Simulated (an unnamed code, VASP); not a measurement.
**One calculation of TlRh2, two programs**

```
CELL_PARAMETERS angstrom
0.00000 3.81260 3.81260
3.81260 0.00000 3.81260
3.81260 3.81260 0.00000
ATOMIC_POSITIONS crystal
Tl 0.12500 0.12500 0.12500
Tl 0.87500 0.87500 0.87500
Rh 0.50000 0.50000 0.50000
Rh 0.50000 0.50000 0.00000
Rh 0.50000 0.00000 0.50000
Rh 0.00000 0.50000 0.50000
```

Alike in both runs: task relaxation of cell and atoms; functional PBE; k mesh 7 × 7 × 7; occupations fermi-dirac, width 0.05 eV; no spin polarisation.

|  | VASP | unnamed code |
| --- | --- | --- |
| version | VASP 6.6.1 | unnamed code |
| potentials or method | VASP PAW PBE potentials, release 64 (Tl_d, Rh_pv) | PAW with the unnamed code's default frozen-core files, scalar-relativistic |
| plane-wave cutoff (eV) | 600 | 420 |
| valence electrons in the cell | 86 | 94 |

```csv
,VASP,unnamed code,unnamed code less VASP
relaxed volume (Å³/atom),17.74,17.74,-0.002
relaxed length of the cell vector where the two differ most in proportion (Å),5.319,5.319,-0.0002
```

VASP's potentials hold 86 valence electrons a cell and the unnamed code's 94, so a difference there can come from the potentials and not from the codes.

Neither program's run includes spin-orbit coupling.

How long it took:

|  | VASP | unnamed code |
| --- | --- | --- |
| wall time | not given | 19 s |
| run on | 1 core | 2 threads |
| processor | AMD EPYC 7R43 (Zen 3) | Intel Xeon Platinum 8488C (Sapphire Rapids) |
| launch command | `mpirun -np 1 vasp_std > vasp.out` | `dft run input.yaml --threads 2 --pin off --max-ram 5120MiB --backend cpu --events-out ev --progress --plain --runs-dir out` |

Each time is that of a single run on a shared host, so it is rough. The unnamed code's time covers its whole relaxation, of 5 steps. The unnamed code was a development build. These times show the scale of the cost.
